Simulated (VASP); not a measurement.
# Al7InAs8 (F-43m) in VASP: notebook

Runs on Al7InAs8. Level: PBEsol. Tasks: single point.

Everything below comes from runs of VASP 6.6.1. Logs are shortened: lines on timing, memory, paths and dates and some standing lists are left out, and cuts for length are marked.

### 1 The cell of the first run

Symmetry: F-43m, No. 216, cubic system. The conventional cell has a = 11.448 Å, b = 11.448 Å, c = 11.448 Å, α = 90.00°, β = 90.00°, γ = 90.00°. In (site symmetry -43m) has 4 As at 2.58 Å within 3.4 Å. Al (site symmetry 2mm) has 4 As at 2.45 to 2.48 Å within 3.2 Å. Within 3.3 Å of Al (site symmetry -43m) lie 4 As at 2.48 Å. As (site symmetry 3m) has 3 Al at 2.45 Å and 1 In at 2.58 Å within 3.2 Å. Within 3.3 Å of As (site symmetry 3m) lie 4 Al at 2.48 Å.

### 2 Single point, PBEsol

The input, INCAR:

```
ALGO = Normal ; EDIFF = 1E-6
ENCUT = 520 ; GGA = PS
ISIF = 2 ; ISMEAR = 0
LASPH = T ; LCHARG = F
LREAL = Auto ; LWAVE = F
NBANDS = 51 ; NELM = 100
PREC = Accurate ; SIGMA = 0.02
```

The input, KPOINTS:

```
k-points
0
Gamma
  2 2 2
```

The input, POSCAR:

```
Al7InAs8
1.0
    5.7238382079     -5.7238382079      0.0000000000
    5.7238382079      0.0000000000      5.7238382079
    0.0000000000     -5.7238382079      5.7238382079
In Al As
1 7 8
Direct
    0.5000000000      0.0000000000      0.0000000000
    0.5004298045      0.0004298045      0.4995701955
    0.5004298045      0.4995701955      0.0004298045
    0.5004298045      0.4995701955      0.4995701955
   -0.0004298045      0.0004298045      0.0004298045
   -0.0004298045      0.0004298045      0.4995701955
   -0.0004298045      0.4995701955      0.0004298045
    0.0000000000      0.5000000000      0.5000000000
    0.3697064445      0.3908806665      0.8697064445
    0.3749564739      0.3750145087      0.3750145087
    0.3697064445      0.8697064445      0.8697064445
    0.3697064445      0.8697064445      0.3908806665
    0.8750145087      0.3750145087      0.8749564739
    0.8750145087      0.3750145087      0.3750145087
    0.8908806665      0.8697064445      0.8697064445
    0.8750145087      0.8749564739      0.3750145087
```

Potentials or basis: VASP PAW PBE potentials, release 64 (In_d, Al, As).

Launch:

```console
$ cat potpaw_PBE.64/In_d/POTCAR potpaw_PBE.64/Al/POTCAR potpaw_PBE.64/As/POTCAR > POTCAR
$ mpirun -np 1 vasp_std > vasp.out
```

OUTCAR:

```text
EDIFF = 1E-6
   ENCUT = 520
   GGA = PS
   ISIF = 2
   ISMEAR = 0
   LASPH = T
   LREAL = Auto
   NELM = 100
   PREC = Accurate

 ion  position               nearest neighbor table
   1  0.500  0.000  0.000-   9 2.58  12 2.58  15 2.58  11 2.58
   2  0.500  0.000  0.500-  11 2.45  12 2.45  10 2.48  16 2.48
   3  0.500  0.500  0.000-  11 2.45   9 2.45  10 2.48  13 2.48
   4  0.500  0.500  0.500-   9 2.45  12 2.45  14 2.48  10 2.48
   5  1.000  0.000  0.000-  11 2.45  15 2.45  13 2.48  16 2.48
   6  1.000  0.000  0.500-  12 2.45  15 2.45  14 2.48  16 2.48
[... 8 lines left out ...]
  15  0.891  0.870  0.870-   6 2.45   7 2.45   5 2.45   1 2.58
  16  0.875  0.875  0.375-   2 2.48   5 2.48   6 2.48   8 2.48

  LATTYP: Found a face centered cubic cell.
 ALAT       =    11.4476764158

  Lattice vectors:

 A1 = (   5.7238382079,  -5.7238382079,   0.0000000000)
 A2 = (   5.7238382079,   0.0000000000,   5.7238382079)
 A3 = (   0.0000000000,  -5.7238382079,   5.7238382079)

Analysis of symmetry for initial positions (statically):
=====================================================================
 Subroutine PRICEL returns:
 Original cell was already a primitive cell.

 Routine SETGRP: Setting up the symmetry group for a
 face centered cubic supercell.

 Subroutine GETGRP returns: Found 24 space group operations
 (whereof  4 operations were pure point group operations)
 out of a pool of 48 trial point group operations.

The static configuration has the point symmetry C_2v.
 The point group associated with its full space group is T_d .

Analysis of symmetry for dynamics (positions and initial velocities):
=====================================================================
 Subroutine PRICEL returns:
 Original cell was already a primitive cell.

 Routine SETGRP: Setting up the symmetry group for a
 face centered cubic supercell.

 Subroutine GETGRP returns: Found 24 space group operations
 (whereof  4 operations were pure point group operations)
 out of a pool of 48 trial point group operations.

The dynamic configuration has the point symmetry C_2v.
 The point group associated with its full space group is T_d .

 Subroutine INISYM returns: Found 24 space group operations
 (whereof  4 operations are pure point group operations),
 and found     1 'primitive' translations

----------------------------------------------------------------------------------------

                                     Primitive cell

  volume of cell :     375.0525

  direct lattice vectors                    reciprocal lattice vectors
     5.723838208 -5.723838208  0.000000000     0.087353972 -0.087353972 -0.087353972
     5.723838208  0.000000000  5.723838208     0.087353972  0.087353972  0.087353972
     0.000000000 -5.723838208  5.723838208    -0.087353972 -0.087353972  0.087353972

  length of vectors
     8.094729622  8.094729622  8.094729622     0.151301517  0.151301517  0.151301517

  position of ions in fractional coordinates (direct lattice)
     0.500000000  0.000000000  0.000000000
     0.500429805  0.000429805  0.499570195
     0.500429805  0.499570195  0.000429805
     0.500429805  0.499570195  0.499570195
     0.999570195  0.000429805  0.000429805
     0.999570195  0.000429805  0.499570195
[... 8 lines left out ...]
     0.890880667  0.869706444  0.869706444
     0.875014509  0.874956474  0.375014509

  ion indices of the primitive-cell ions
   primitive index   ion index
                 1           1
                 2           2
                 3           3
                 4           4
                 5           5
                 6           6
[... 8 lines left out ...]
                15          15
                16          16

----------------------------------------------------------------------------------------

 KPOINTS: k-points

Automatic generation of k-mesh.
 Grid dimensions read from file:
 generate k-points for:    2    2    2

 Generating k-lattice:

  Cartesian coordinates                     Fractional coordinates (reciprocal lattice)
     0.043676986 -0.043676986 -0.043676986     0.500000000  0.000000000  0.000000000
     0.043676986  0.043676986  0.043676986     0.000000000  0.500000000  0.000000000
    -0.043676986 -0.043676986  0.043676986     0.000000000  0.000000000  0.500000000

  Length of vectors
     0.075650758  0.075650758  0.075650758

  Shift w.r.t. Gamma in fractional coordinates (k-lattice)
     0.000000000  0.000000000  0.000000000

 Subroutine IBZKPT returns following result:
 ===========================================

 Found      3 irreducible k-points:

 Following reciprocal coordinates:
            Coordinates               Weight
  0.000000  0.000000  0.000000      1.000000
  0.500000  0.000000  0.000000      4.000000
  0.500000  0.500000  0.000000      3.000000
   k-points           NKPTS =      3   k-points in BZ     NKDIM =      3   number of bands    NBANDS=     51
   number of dos      NEDOS =    301   number of ions     NIONS =     16
   total plane-waves  NPLWV = 216000
   dimension x,y,z NGX =    60 NGY =   60 NGZ =   60
   dimension x,y,z NGXF=   120 NGYF=  120 NGZF=  120
   ions per type =               1   7   8
   NGX,Y,Z   is equivalent  to a cutoff of  12.32, 12.32, 12.32 a.u.
   NGXF,Y,Z  is equivalent  to a cutoff of  24.65, 24.65, 24.65 a.u.
 SYSTEM =  unknown system
   PREC   = accura    normal or accurate (medium, high low for compatibility)
   ISTART =      0    job   : 0-new  1-cont  2-samecut
   ICHARG =      2    charge: 1-file 2-atom 10-const
   ISPIN  =      1    spin polarized calculation?
   LNONCOLLINEAR =      F non collinear calculations
   LSORBIT =      F    spin-orbit coupling
   LASPH  =      T    aspherical Exc in radial PAW
   ENCUT  =  520.0 eV  38.22 Ry    6.18 a.u.  15.05 15.05 15.05*2*pi/ulx,y,z
   NELM   =    100;   NELMIN=  2; NELMDL= -5     # of ELM steps
   EDIFF  = 0.1E-05   stopping-criterion for ELM
   LREAL  =      T    real-space projection
   EDIFFG = 0.1E-04   stopping-criterion for IOM
   NSW    =      0    number of steps for IOM
   IBRION =     -1    ionic relax: 0-MD 1-quasi-New 2-CG
   NFREE  =      0    steps in history (QN), initial steepest desc. (CG)
   ISIF   =      2    stress and relaxation
   ISYM   =      2    0-nonsym 1-usesym 2-fastsym
   POTIM  = 0.5000    time-step for ionic-motion
   TEBEG  =    0.0;   TEEND  =   0.0 temperature during run
   PSTRESS=    0.0 pullay stress
   NELECT =      74.0000    total number of electrons
   NUPDOWN=      -1.0000    fix difference up-down
   EMIN   =  10.00;   EMAX   =-10.00  energy-range for DOS
   EFERMI =   0.00;   METHOD = LEGACY
   ISMEAR =     0;   SIGMA  =   0.02  broadening in eV -4-tet -1-fermi 0-gaus
   EFERMI_NEDOS =   21; number of points for ismear=-14 and -15
   IALGO  =     38    algorithm
   IMIX   =      4    mixing-type and parameters
     AMIX     =   0.40;   BMIX     =  1.00
     AMIX_MAG =   1.60;   BMIX_MAG =  1.00
  volume/ion in A,a.u.               =      23.44       158.19
  Fermi-wavevector in a.u.,A,eV,Ry     =   0.953063  1.801027 12.358555  0.908328
  Thomas-Fermi vector in A             =   2.081683
   LORBIT       =      0    0 simple, 1 ext, 2 COOP (PROOUT), +10 PAW based schemes
   GGA     = PS    functional components
   LHFCALC =     F    Hartree Fock is set to
   AEXX    =    0.0000 exact exchange contribution
   IVDW    =     0    specifies the selected vdW correction
   LEPSILON=     F    determine dielectric tensor
   LRPA    =     F    only Hartree local field effects (RPA)
 non-spin polarized calculation
 Gauss-broadening in eV      SIGMA  =   0.02
  energy-cutoff  :      520.00
  volume of cell :      375.05
 maximum number of plane-waves:     10140
   NGX = 31   NGY = 31   NGZ = 31

 number of electron      73.9999993 magnetization

 Free energy of the ion-electron system (eV)
  ---------------------------------------------------
  ext. energy  EPLUGINS =         0.00000000
  ---------------------------------------------------
  free energy    TOTEN  =       -77.85171072 eV

  energy without entropy =      -77.85171072  energy(sigma->0) =      -77.85171072

 E-fermi :   4.0214     XC(G=0):  -9.1732

 val. band max:        3.8970507078   @ k =   0.0000   0.0000   0.0000
 cond. band min:       5.1970579260   @ k =   0.0000   0.0000   0.0000
 fundamental gap:      1.3000072182
 Fermi energy:         4.0214035955

 k-point     1 :       0.0000    0.0000    0.0000
  band No.  band energies     occupation
      1     -10.1266      2.00000
      2     -10.1266      2.00000
      3     -10.1266      2.00000
      4      -9.9725      2.00000
      5      -9.9725      2.00000
      6      -7.9773      2.00000
[... 41 lines left out ...]
     48       6.1563      0.00000
     49       8.0074      0.00000

 k-point     2 :       0.5000    0.0000    0.0000
  band No.  band energies     occupation
      1     -10.1292      2.00000
      2     -10.1260      2.00000
      3     -10.1260      2.00000
      4      -9.9725      2.00000
      5      -9.9725      2.00000
      6      -7.4024      2.00000
[... 41 lines left out ...]
     48       8.7106      0.00000
     49       8.7118      0.00000

 k-point     3 :       0.5000    0.5000    0.0000
  band No.  band energies     occupation
      1     -10.1304      2.00000
      2     -10.1255      2.00000
      3     -10.1255      2.00000
      4      -9.9727      2.00000
      5      -9.9723      2.00000
      6      -7.2012      2.00000
[... 41 lines left out ...]
     48       9.2555      0.00000
     49       9.2747      0.00000
 [bands above 49 left out]

------------------------ aborting loop because EDIFF is reached ----------------------------------------

  FORCE on cell =-STRESS in cart. coord.  units (eV):
  Direction    XX          YY          ZZ          XY          YZ          ZX
  --------------------------------------------------------------------------------------
  -------------------------------------------------------------------------------------
  Total        1.1524422      1.1524422      1.1524422     -0.0000000     -0.0000000      0.0000000
  in kB        4.9230890      4.9230890      4.9230890     -0.0000000     -0.0000000      0.0000000
  external PRESSURE =       4.9230890 kB  Pullay stress =       0.0000000 kB

 VOLUME and BASIS-vectors are now :
 -----------------------------------------------------------------------------
  energy-cutoff  :      520.00
  volume of cell :      375.05
      direct lattice vectors                 reciprocal lattice vectors
     5.723838208 -5.723838208  0.000000000     0.087353972 -0.087353972 -0.087353972
     5.723838208  0.000000000  5.723838208     0.087353972  0.087353972  0.087353972
     0.000000000 -5.723838208  5.723838208    -0.087353972 -0.087353972  0.087353972

 POSITION                                       TOTAL-FORCE (eV/Angst)
 -----------------------------------------------------------------------------------
      2.86192     -2.86192      0.00000         0.000000      0.000000      0.000000
      2.86684     -5.72384      2.86192        -0.009423      0.000000      0.000000
      5.72384     -2.86684      2.86192         0.000000      0.009423      0.000000
      5.72384     -5.72384      5.71892         0.000000      0.000000      0.009423
      5.72384     -5.72384      0.00492         0.000000      0.000000     -0.009423
      5.72384     -8.58084      2.86192         0.000000     -0.009423      0.000000
[... 8 lines left out ...]
     10.07732    -10.07732      9.95612         0.012217     -0.012217     -0.012217
     10.01655     -7.15496      7.15463         0.013509      0.013509      0.013509
 -----------------------------------------------------------------------------------
    total drift:                                0.000001     -0.000001      0.000001

  FREE ENERGIE OF THE ION-ELECTRON SYSTEM (eV)
  ---------------------------------------------------
  free  energy   TOTEN  =       -77.8517107223 eV

  energy  without entropy=      -77.8517107223  energy(sigma->0) =      -77.85171072
```

Run time: 60 s. Hardware: 1 thread of Intel Xeon 6975P-C (Granite Rapids), shared host; peak memory 0.47 GiB.

Results:

```yaml
Free_energy: -77.8517 eV
Pressure: 0.5 GPa
Largest_force: 0.023 eV/Å
Band_gap_on_the_k_mesh: 1.30 eV
```

Forces in eV/Å, atoms in the order of the input:
```
In   0.000  0.000  0.000
Al  -0.009  0.000  0.000
Al   0.000  0.009  0.000
Al   0.000  0.000  0.009
Al   0.000  0.000 -0.009
Al   0.000 -0.009  0.000
Al   0.009  0.000  0.000
Al   0.000  0.000  0.000
As   0.012  0.012  0.012
As   0.014 -0.014 -0.014
As  -0.012  0.012 -0.012
As  -0.012 -0.012  0.012
As  -0.014 -0.014  0.014
As  -0.014  0.014 -0.014
As   0.012 -0.012 -0.012
As   0.014  0.014  0.014
```

Levels at points of the mesh, in eV from the valence-band top:
```csv
k point,band 35,band 36,band 37,band 38,band 39,band 40
"(0.00, 0.00, 0.00)",0.00,0.00,0.00,1.30,1.30,1.30
"(0.50, 0.00, 0.00)",-0.62,-0.38,-0.38,2.23,2.26,2.28
"(0.50, 0.50, 0.00)",-0.93,-0.80,-0.80,2.34,2.42,3.08
```

Caveat: the k points lie up to 0.48 Å⁻¹ apart; the PAW data sets were made with another functional, which shifts forces and pressure a little; spin-orbit coupling is left out, which moves the levels of the heavy elements.

### 3 Single point, PBEsol

The input, INCAR:

```
SYSTEM = Al7InAs8
PREC     = Accurate       ! precision mode
ENCUT    = 520            ! plane-wave cutoff, eV
EDIFF    = 1E-6           ! SCF threshold, eV
ISMEAR   = 0              ! smearing method
SIGMA    = 0.02           ! smearing width, eV
LREAL    = Auto         
LASPH    = .TRUE.         ! aspherical terms in the spheres
NELM     = 100            ! most SCF steps
ALGO     = Normal         ! electronic algorithm
ISIF     = 2              ! what is computed and relaxed
LWAVE    = .FALSE.        ! write WAVECAR
LCHARG   = .FALSE.        ! write CHGCAR
GGA      = PS             ! functional
NBANDS   = 51             ! bands
```

The input, KPOINTS:

```
Automatic mesh
0
G
  4 4 4
  0 0 0
```

POSCAR is that of step 2.

Potentials or basis: VASP PAW PBE potentials, release 64 (In_d, Al, As).

Launch:

```console
$ cat potpaw_PBE.64/In_d/POTCAR potpaw_PBE.64/Al/POTCAR potpaw_PBE.64/As/POTCAR > POTCAR
$ mpirun -np 1 vasp_std > vasp.out
```

Run time: 2.2 min. Hardware: 1 thread of Intel Xeon 6975P-C (Granite Rapids), shared host; peak memory 0.5 GiB.

Results (log left out):

- Free energy: -78.8232 eV
- Pressure: 0.2 GPa
- Largest force: 0.009 eV/Å
- Band gap on the k mesh: 1.33 eV

Forces in eV/Å, atoms in the order of the input:
```
In   0.000  0.000  0.000
Al   0.000  0.000  0.000
Al   0.000  0.000  0.000
Al   0.000  0.000  0.000
Al   0.000  0.000  0.000
Al   0.000  0.000  0.000
Al   0.000  0.000  0.000
Al   0.000  0.000  0.000
As  -0.005 -0.005 -0.005
As   0.001 -0.001 -0.001
As   0.005 -0.005  0.005
As   0.005  0.005 -0.005
As  -0.001 -0.001  0.001
As  -0.001  0.001 -0.001
As  -0.005  0.005  0.005
As   0.001  0.001  0.001
```

Levels at points of the mesh, in eV from the valence-band top:
```tsv
k point	band 33	band 34	band 35	band 36	band 37	band 38	band 39	band 40	band 41	band 42
(0.00, 0.00, 0.00)	-0.75	-0.75	0.00	0.00	0.00	1.33	1.33	1.33	1.56	1.65
(0.50, 0.00, 0.00)	-1.57	-0.62	-0.62	-0.37	-0.37	2.25	2.28	2.30	2.33	2.33
(0.50, 0.50, 0.00)	-1.34	-1.12	-0.93	-0.79	-0.79	2.37	2.45	3.11	3.11	3.18
```

Caveat: the PAW data sets were made with another functional, which shifts forces and pressure a little; spin-orbit coupling is left out, which moves the levels of the heavy elements. A k mesh can miss the band edges.

### 4 Single point, PBEsol

The input, INCAR:

```
ALGO = Normal
EDIFF = 1E-7
ENCUT = 520
GGA = PS
ISIF = 2
ISMEAR = 0
LASPH = T
LCHARG = F
LREAL = Auto
LWAVE = F
NBANDS = 51
NELM = 100
PREC = Accurate
SIGMA = 0.02
```

The input, KPOINTS:

```
k-points
0
Gamma
  4 4 4
```

POSCAR is that of step 3.

Launch:

```console
$ cat potpaw_PBE.64/In_d/POTCAR potpaw_PBE.64/Al/POTCAR potpaw_PBE.64/As/POTCAR > POTCAR
$ mpirun -np 1 vasp_std > vasp.out
```

Wall time 2.8 min (1 thread of Intel Xeon 6975P-C (Granite Rapids), shared host); peak memory 0.51 GiB.

It converged, with:

* Free energy: -78.8232 eV
* Pressure: 0.2 GPa
* Largest force: 0.010 eV/Å
* Band gap on the k mesh: 1.33 eV

Forces on the atoms (eV/Å):
```
In   0.000  0.000  0.000
Al   0.000  0.000  0.000
Al   0.000  0.000  0.000
Al   0.000  0.000  0.000
Al   0.000  0.000  0.000
Al   0.000  0.000  0.000
Al   0.000  0.000  0.000
Al   0.000  0.000  0.000
As  -0.006 -0.006 -0.006
As   0.001 -0.001 -0.001
As   0.006 -0.006  0.006
As   0.006  0.006 -0.006
As  -0.001 -0.001  0.001
As  -0.001  0.001 -0.001
As  -0.006  0.006  0.006
As   0.001  0.001  0.001
```

Levels at points of the mesh, in eV from the valence-band top:
| k point | band 34 | band 35 | band 36 | band 37 | band 38 | band 39 | band 40 | band 41 |
| --- | --- | --- | --- | --- | --- | --- | --- | --- |
| (0.00, 0.00, 0.00) | -0.75 | 0.00 | 0.00 | 0.00 | 1.33 | 1.33 | 1.33 | 1.56 |
| (0.50, 0.00, 0.00) | -0.62 | -0.62 | -0.37 | -0.37 | 2.25 | 2.28 | 2.30 | 2.33 |
| (0.50, 0.50, 0.00) | -1.12 | -0.93 | -0.79 | -0.79 | 2.37 | 2.45 | 3.11 | 3.11 |

Caveat: the PAW data sets were made with another functional, which shifts forces and pressure a little; spin-orbit coupling is left out, which moves the levels of the heavy elements. A k mesh can miss the band edges.
